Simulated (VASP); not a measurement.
Write the native input for VASP 6.6.1 that does the following.

```yaml
Task: relaxation of cell and atoms
Functional: PBE
Potentials_or_basis: VASP PAW PBE potentials, release 64 (Ag, Br)
Cutoff: 500 eV
k_mesh: 8 × 8 × 8
Occupations: gaussian, width 0.02 eV
Spin: no spin polarisation
Dipole_correction: no
Further_INCAR_settings: ALGO = Normal; EDIFF = 1e-07; IBRION = 2; EDIFFG = -0.002; NSW = 100; ISIF = 3
```

The structure of AgBr lies in POSCAR:

```
AgBr
1.0
    0.0000000000      2.8701500000      2.8701500000
    2.8701500000      0.0000000000      2.8701500000
    2.8701500000      2.8701500000      0.0000000000
Ag Br
1 1
Direct
    0.0000000000      0.0000000000      0.0000000000
    0.5000000000      0.5000000000      0.5000000000
```

These files were run (other wordings do the same):

INCAR

```
SYSTEM = AgBr
ALGO = Normal ; EDIFF = 1E-7
EDIFFG = -0.002 ; ENCUT = 500
GGA = PE ; GGA_COMPAT = .False.
IBRION = 2 ; ISIF = 3
ISMEAR = 0 ; LASPH = .True.
LCHARG = .False. ; LREAL = .False.
LWAVE = .False. ; NELM = 120
NELMIN = 4 ; NSW = 100
PREC = Accurate ; SIGMA = 0.02
```

KPOINTS

```
k-points
0
Gamma
  8 8 8
  0 0 0
```

Potentials or basis: VASP PAW PBE potentials, release 64 (Ag, Br).

Run with:

```bash
$ cat potpaw_PBE.64/Ag/POTCAR potpaw_PBE.64/Br/POTCAR > POTCAR
$ mpirun -np 1 vasp_std > vasp.out
```

Results of the run:

```
Relaxed volume                        : 24.89 Å³/atom
Relaxed cell                          : a = 4.129 Å, b = 4.129 Å, c = 4.129 Å, α = 60.00°, β = 60.00°, γ = 60.00°
Space group after relaxing (to 0.1 Å) : Fm-3m (No. 225)
Energy gained by relaxing             : 8.4 meV/atom
Ionic steps                           : 3
Pressure after relaxing               : 0.0 GPa
Band gap on the k mesh                : 0.69 eV (least direct gap 2.44 eV)
```

Caveat: semilocal functionals underestimate gaps, and a narrow one can read as zero.

Wall time 95 s on 1 thread of Intel Xeon 8259CL, on a shared host, peak memory 0.15 GiB.
